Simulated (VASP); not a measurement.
Write the native input for VASP 6.6.1 that does the following.

```yaml
Task: single point
Functional: PBEsol
Potentials_or_basis: VASP PAW PBE potentials, release 64 (Ba_sv, Ti_sv, O)
Cutoff: 600 eV
k_mesh: 8 × 8 × 8
Occupations: gaussian, width 0.01 eV
Spin: no spin polarisation
Dipole_correction: no
Further_INCAR_settings: ALGO = Normal; EDIFF = 1e-06; NBANDS = 28
```

The structure of BaTiO3 lies in POSCAR:

```
BaTiO3
1.0
    3.9654681013      0.0000000000      0.0000000000
    0.0000000000      3.9654681013      0.0000000000
    0.0000000000      0.0000000000      4.1040344556
Ba Ti O
1 1 3
Direct
    0.0000000000      0.0000000000     -0.0056068448
    0.5000000000      0.5000000000      0.4779441735
    0.5000000000      0.5000000000      0.0335410996
    0.5000000000      0.0000000000      0.5185607858
    0.0000000000      0.5000000000      0.5185607858
```

The input as run:

INCAR

```
SYSTEM = BaTiO3
PREC     = Accurate       ! precision mode
ENCUT    = 600            ! plane-wave cutoff, eV
EDIFF    = 1E-6           ! SCF threshold, eV
ISMEAR   = 0              ! smearing method
SIGMA    = 0.01           ! smearing width, eV
LREAL    = .False.        ! projectors in reciprocal space
LASPH    = .True.         ! aspherical terms in the spheres
NELM     = 120            ! most SCF steps
ALGO     = Normal         ! electronic algorithm
ISIF     = 2              ! what is computed and relaxed
LWAVE    = .False.        ! write WAVECAR
LCHARG   = .False.        ! write CHGCAR
GGA      = PS             ! functional
NBANDS   = 28             ! bands
GGA_COMPAT= .False.
```

KPOINTS

```
regular mesh
0
Gamma
  8 8 8
  0 0 0
```

Potentials or basis: VASP PAW PBE potentials, release 64 (Ba_sv, Ti_sv, O).

Launch:

```sh
$ cat potpaw_PBE.64/Ba_sv/POTCAR potpaw_PBE.64/Ti_sv/POTCAR potpaw_PBE.64/O/POTCAR > POTCAR
$ mpirun -np 1 vasp_std > vasp.out
```

Results of the run:

```json
{
  "Pressure": "-0.6 GPa",
  "Largest force": "0.064 eV/Å",
  "Band gap on the k mesh": "1.77 eV (least direct gap 2.26 eV)"
}
```

Caveat: the PAW data sets were made with another functional, which shifts forces and pressure a little; spin-orbit coupling is left out, which moves the levels of the heavy elements.

Run time: 2 min on 1 thread of Oxide Virtual Turin-like Processor (shared host), peak memory 0.27 GiB.
